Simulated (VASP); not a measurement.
Set up this calculation in VASP 6.6.1, as the native input.

```
Task                   : single point
Functional             : PBE
Potentials or basis    : VASP PAW PBE potentials, release 64 (W_sv, C, F)
Cutoff                 : 520 eV
k mesh                 : 4 × 4 × 1
Occupations            : gaussian, width 0.1 eV
Spin                   : no spin polarisation
Dipole correction      : no
Further INCAR settings : LREAL = Auto; ALGO = Normal; EDIFF = 1e-07; NBANDS = 90
```

The structure of W8C8F lies in POSCAR:

```
W8C8F
1.0
    5.6779000000      0.0000000000      0.0000000000
   -2.8389500000      4.9172060000      0.0000000000
    0.0000000000      0.0000000000     15.1826300000
W C F
8 8 1
Direct
    0.0000000000      0.0000000000      0.0658646756
    0.0000165376     -0.0003959566      0.2561216996
    0.0000000000      0.5000000000      0.0658646756
   -0.0002024527      0.4965728505      0.2568403498
    0.5000000000      0.0000000000      0.0658646756
    0.4995004440     -0.0034637556      0.2616300338
    0.5000000000      0.5000000000      0.0658646756
    0.5052013489      0.4990883034      0.2517662618
    0.3341515509      0.1642804877      0.1543817507
    0.3301217174      0.1726163191      0.3330813568
    0.3344032399      0.6683401102      0.1553448250
    0.3268726324      0.6261509076      0.3425403240
    0.8302775208      0.1651366650      0.1556792861
    0.8358177113      0.1675874470      0.3347832358
    0.8371693245      0.6685111423      0.1525032883
    0.8273552248      0.6611061241      0.3304206847
    0.3260342825      0.4610028541      0.4235287299
```

One way to write it, as run:

INCAR

```
ALGO = Normal
EDIFF = 1E-7
ENCUT = 520
GGA = PE
ISIF = 2
ISMEAR = 0
LASPH = T
LCHARG = T
LELF = T
LREAL = Auto
LVHAR = T
LWAVE = F
NBANDS = 90
NELM = 60
PREC = Accurate
SIGMA = 0.1
```

KPOINTS

```
k-points
0
Gamma
  4 4 1
```

Potentials or basis: VASP PAW PBE potentials, release 64 (W_sv, C, F).

The run is started by

```bash
$ cat potpaw_PBE.64/W_sv/POTCAR potpaw_PBE.64/C/POTCAR potpaw_PBE.64/F/POTCAR > POTCAR
$ mpirun -np 1 vasp_std > vasp.out
```

It gave:

* Largest force: 2.976 eV/Å
* Band gap on the k mesh: zero (an odd number of electrons rules out a gap without spin polarisation)

Caveat: there is no dipole correction, which matters where the two faces differ; spin-orbit coupling is left out, which moves the levels of the heavy elements; an odd number of electrons without spin polarisation forces a metal; a magnetic or distorted state may lie lower.

It took 12 min on 1 thread of AMD EPYC 9R45 96-Core Processor (Zen 5), on a shared host, peak memory 0.58 GiB.
